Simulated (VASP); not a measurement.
# SrTiO3 (Pm-3m) in VASP: electric field gradients with PBEsol

Aim: the electric field gradients of SrTiO3 with PBEsol.

All numbers are computed with VASP 6.6.1; they aren't measurements. Logs are shortened: lines on timing, memory, paths and dates and some standing lists are left out, and cuts for length are marked.

### 1 The cell of the first run

The structure is cubic, space group Pm-3m (No. 221). Conventional cell: a = 3.905 Å, b = 3.905 Å, c = 3.905 Å, α = 90.00°, β = 90.00°, γ = 90.00°. Sr (site symmetry m-3m) has 12 O at 2.76 Å and 8 Ti at 3.38 Å within 3.6 Å. Ti (site symmetry m-3m) has 6 O at 1.95 Å within 2.6 Å. Within 2.6 Å of O (site symmetry 4/mmm) lie 2 Ti at 1.95 Å.

### 2 Electric field gradients, PBEsol

Input file INCAR:

```
  PREC = Accurate
  ENCUT = 520
  EDIFF = 1E-8
  ISMEAR = -1
  SIGMA = 0.02
  LREAL = F
  LASPH = T
  NELM = 120
  ALGO = Normal
  ISIF = 2
  LWAVE = F
  LCHARG = F
  GGA = PS
  LEFG = T
  NBANDS = 28
  GGA_COMPAT = F
```

Input file KPOINTS:

```
regular mesh
0
Gamma
  6 6 6
```

Input file POSCAR:

```
SrTiO3
1.0
    3.9052800000      0.0000000000      0.0000000000
    0.0000000000      3.9052800000      0.0000000000
    0.0000000000      0.0000000000      3.9052800000
Sr Ti O
1 1 3
Direct
    0.5000000000      0.5000000000      0.5000000000
    0.0000000000      0.0000000000      0.0000000000
    0.5000000000      0.0000000000      0.0000000000
    0.0000000000      0.5000000000      0.0000000000
    0.0000000000      0.0000000000      0.5000000000
```

Potentials or basis: VASP PAW PBE potentials, release 64 (Sr_sv, Ti_sv, O).

The run is started by

```
> cat potpaw_PBE.64/Sr_sv/POTCAR potpaw_PBE.64/Ti_sv/POTCAR potpaw_PBE.64/O/POTCAR > POTCAR
> mpirun -np 1 vasp_std > vasp.out
```

OUTCAR:

```text
PREC = Accurate
   ENCUT = 520
   EDIFF = 1E-8
   ISMEAR = -1
   LREAL = F
   LASPH = T
   NELM = 120
   ISIF = 2
   GGA = PS

 ion  position               nearest neighbor table
   1  0.500  0.500  0.500-   3 2.76   4 2.76   5 2.76   3 2.76   4 2.76   3 2.76   5 2.76   3 2.76
                             4 2.76   5 2.76   4 2.76   5 2.76   2 3.38   2 3.38   2 3.38   2 3.38
   2  0.000  0.000  0.000-   3 1.95   4 1.95   5 1.95   5 1.95   4 1.95   3 1.95   1 3.38   1 3.38
                             1 3.38   1 3.38   1 3.38   1 3.38   1 3.38   1 3.38
   3  0.500  0.000  0.000-   2 1.95   2 1.95   1 2.76   1 2.76   1 2.76   1 2.76
   4  0.000  0.500  0.000-   2 1.95   2 1.95   1 2.76   1 2.76   1 2.76   1 2.76
   5  0.000  0.000  0.500-   2 1.95   2 1.95   1 2.76   1 2.76   1 2.76   1 2.76

  LATTYP: Found a simple cubic cell.
 ALAT       =     3.9052800000

  Lattice vectors:

 A1 = (   3.9052800000,   0.0000000000,   0.0000000000)
 A2 = (   0.0000000000,   3.9052800000,   0.0000000000)
 A3 = (   0.0000000000,   0.0000000000,   3.9052800000)

Analysis of symmetry for initial positions (statically):
=====================================================================
 Subroutine PRICEL returns:
 Original cell was already a primitive cell.

 Routine SETGRP: Setting up the symmetry group for a
 simple cubic supercell.

 Subroutine GETGRP returns: Found 48 space group operations
 (whereof 48 operations were pure point group operations)
 out of a pool of 48 trial point group operations.

The static configuration has the point symmetry O_h .

Analysis of symmetry for dynamics (positions and initial velocities):
=====================================================================
 Subroutine PRICEL returns:
 Original cell was already a primitive cell.

 Routine SETGRP: Setting up the symmetry group for a
 simple cubic supercell.

 Subroutine GETGRP returns: Found 48 space group operations
 (whereof 48 operations were pure point group operations)
 out of a pool of 48 trial point group operations.

The dynamic configuration has the point symmetry O_h .

 Subroutine INISYM returns: Found 48 space group operations
 (whereof 48 operations are pure point group operations),
 and found     1 'primitive' translations

[... 145 lines left out ...]
 val. band max:        4.0242415981   @ k =   0.5000   0.5000   0.5000
 cond. band min:       5.8240563690   @ k =   0.0000   0.0000   0.0000
 fundamental gap:      1.7998147709
 Fermi energy:         4.5731337903

 k-point     1 :       0.0000    0.0000    0.0000
  band No.  band energies     occupation
      1     -52.1790      2.00000
      2     -28.6217      2.00000
      3     -28.5405      2.00000
      4     -28.5405      2.00000
      5     -28.5405      2.00000
      6     -13.3347      2.00000
[... 609 lines left out ...]
     27      12.4471      0.00000
     28      12.4471      0.00000

------------------------ aborting loop because EDIFF is reached ----------------------------------------

  FORCE on cell =-STRESS in cart. coord.  units (eV):
  Direction    XX          YY          ZZ          XY          YZ          ZX
  --------------------------------------------------------------------------------------
  -------------------------------------------------------------------------------------
  Total       -0.4935933     -0.4935933     -0.4935933     -0.0000000      0.0000000     -0.0000000
  in kB      -13.2777137    -13.2777137    -13.2777137     -0.0000000      0.0000000     -0.0000000
  external PRESSURE =     -13.2777137 kB  Pullay stress =       0.0000000 kB

 VOLUME and BASIS-vectors are now :
 -----------------------------------------------------------------------------
  energy-cutoff  :      520.00
  volume of cell :       59.56
      direct lattice vectors                 reciprocal lattice vectors
     3.905280000  0.000000000  0.000000000     0.256063586  0.000000000  0.000000000
     0.000000000  3.905280000  0.000000000     0.000000000  0.256063586  0.000000000
     0.000000000  0.000000000  3.905280000     0.000000000  0.000000000  0.256063586

 POSITION                                       TOTAL-FORCE (eV/Angst)
 -----------------------------------------------------------------------------------
      1.95264      1.95264      1.95264         0.000000      0.000000      0.000000
      0.00000      0.00000      0.00000         0.000000      0.000000      0.000000
      1.95264      0.00000      0.00000         0.000000      0.000000      0.000000
      0.00000      1.95264      0.00000         0.000000      0.000000      0.000000
      0.00000      0.00000      1.95264         0.000000      0.000000      0.000000
 -----------------------------------------------------------------------------------
    total drift:                                0.000000     -0.000000      0.000000

  FREE ENERGIE OF THE ION-ELECTRON SYSTEM (eV)
  ---------------------------------------------------
  free  energy   TOTEN  =       -42.0145632534 eV

  energy  without entropy=      -42.0145632534  energy(sigma->0) =      -42.01456325

 Electric field gradients (V/A^2)
---------------------------------------------------------------------
 ion       V_xx      V_yy      V_zz      V_xy      V_xz      V_yz
---------------------------------------------------------------------
   1      -0.000     0.000    -0.000     0.000    -0.000     0.000
   2       0.000     0.000    -0.000    -0.000    -0.000    -0.000
   3       9.349    -4.674    -4.674     0.000    -0.000    -0.000
   4      -4.674     9.349    -4.674     0.000     0.000    -0.000
   5      -4.674    -4.674     9.349    -0.000     0.000    -0.000
---------------------------------------------------------------------

 Electric field gradients after diagonalization (V/A^2)
 (convention: |V_zz| > |V_xx| > |V_yy|)
----------------------------------------------------------------------
 ion       V_xx      V_yy      V_zz     asymmetry (V_yy - V_xx)/ V_zz
----------------------------------------------------------------------
   1      -0.000     0.000    -0.000      -0.896
   2       0.000    -0.000     0.000      -0.521
   3      -4.674    -4.674     9.349       0.000
   4      -4.674    -4.674     9.349       0.000
   5      -4.674    -4.674     9.349       0.000
----------------------------------------------------------------------

           NMR quadrupolar parameters

 Cq : quadrupolar parameter    Cq=e*Q*V_zz/h
 eta: asymmetry parameters     (V_yy - V_xx)/ V_zz
 Q  : nuclear electric quadrupole moment in mb (millibarn)
----------------------------------------------------------------------
 ion       Cq(MHz)       eta       Q (mb)
----------------------------------------------------------------------
   1      -0.000      -0.896       1.000
   2       0.000      -0.521       1.000
   3       0.023       0.000       1.000
   4       0.023       0.000       1.000
   5       0.023       0.000       1.000
----------------------------------------------------------------------
```

OSZICAR:

```text
N       E                     dE             d eps       ncg     rms          rms(c)
DAV:   1     0.413460778185E+03    0.41346E+03   -0.20752E+04  1120   0.154E+03
DAV:   2    -0.697596400802E+01   -0.42044E+03   -0.40161E+03  1248   0.430E+02
DAV:   3    -0.492597258756E+02   -0.42284E+02   -0.41855E+02  1324   0.133E+02
DAV:   4    -0.516179757614E+02   -0.23582E+01   -0.23523E+01  1860   0.272E+01
DAV:   5    -0.516571417533E+02   -0.39166E-01   -0.39128E-01  1456   0.315E+00    0.268E+01
DAV:   6    -0.421292525889E+02    0.95279E+01   -0.48627E+01  1568   0.632E+01    0.152E+01
DAV:   7    -0.421095023149E+02    0.19750E-01   -0.69257E+00  1456   0.196E+01    0.112E+01
DAV:   8    -0.421359762317E+02   -0.26474E-01   -0.17299E+00  1296   0.137E+01    0.329E+00
DAV:   9    -0.420245834760E+02    0.11139E+00   -0.43474E-01  1320   0.665E+00    0.116E+00
DAV:  10    -0.420224605639E+02    0.21229E-02   -0.10215E-01  1372   0.205E+00    0.831E-01
DAV:  11    -0.420145666258E+02    0.78939E-02   -0.31770E-02  1596   0.177E+00    0.142E-01
DAV:  12    -0.420145498869E+02    0.16739E-04   -0.20798E-03  1304   0.500E-01    0.904E-02
DAV:  13    -0.420145805514E+02   -0.30664E-04   -0.58012E-04  1640   0.176E-01    0.588E-02
DAV:  14    -0.420145713474E+02    0.92040E-05   -0.38884E-05  1428   0.496E-02    0.310E-02
DAV:  15    -0.420145635721E+02    0.77753E-05   -0.20100E-05  1680   0.370E-02    0.139E-02
DAV:  16    -0.420145632515E+02    0.32058E-06   -0.10609E-05  1260   0.228E-02    0.265E-03
DAV:  17    -0.420145632486E+02    0.29609E-08   -0.72565E-07  1512   0.712E-03    0.336E-03
DAV:  18    -0.420145632534E+02   -0.48417E-08   -0.81630E-08  1356   0.374E-03
   1 F= -.42014563E+02 E0= -.42014563E+02  d E =-.322696E-13
```

Run time: 44 s. Hardware: 1 thread of Intel Xeon 8481C, shared host; peak memory 0.19 GiB.

What came out:

| Item | Value |
| --- | --- |
| Free energy | -42.0146 eV |
| Pressure | -1.3 GPa |
| Band gap on the k mesh | 1.80 eV (least direct gap 2.16 eV) |
| Largest electric field gradient by atom | Sr -0.0; Ti +0.0; O +9.3 V/Å² |

Levels at points of the mesh, in eV from the valence-band top:
```
           k point  band 18  band 19  band 20  band 21  band 22  band 23
(0.00, 0.00, 0.00)    -0.36    -0.36    -0.36     1.80     1.80     1.80
(0.50, 0.00, 0.00)    -2.03    -0.74    -0.74     1.98     3.78     3.78
(0.50, 0.50, 0.00)    -1.59    -1.59    -0.09     3.78     3.78     4.23
(0.50, 0.50, 0.50)     0.00     0.00     0.00     4.46     4.46     4.46
```

Electric field gradients, principal values (V/Å²):
```csv
atom,least,middle,greatest (by size)
1 Sr,0.000,0.000,0.000
2 Ti,0.000,0.000,0.000
3 O,-4.674,-4.674,9.349
4 O,-4.674,-4.674,9.349
5 O,-4.674,-4.674,9.349
```

Caveat: without QUAD_EFG the Cq values of the log hold for a quadrupole moment of 1 mb, not for the nuclei; the PAW data sets were made with another functional, which shifts forces and pressure a little.
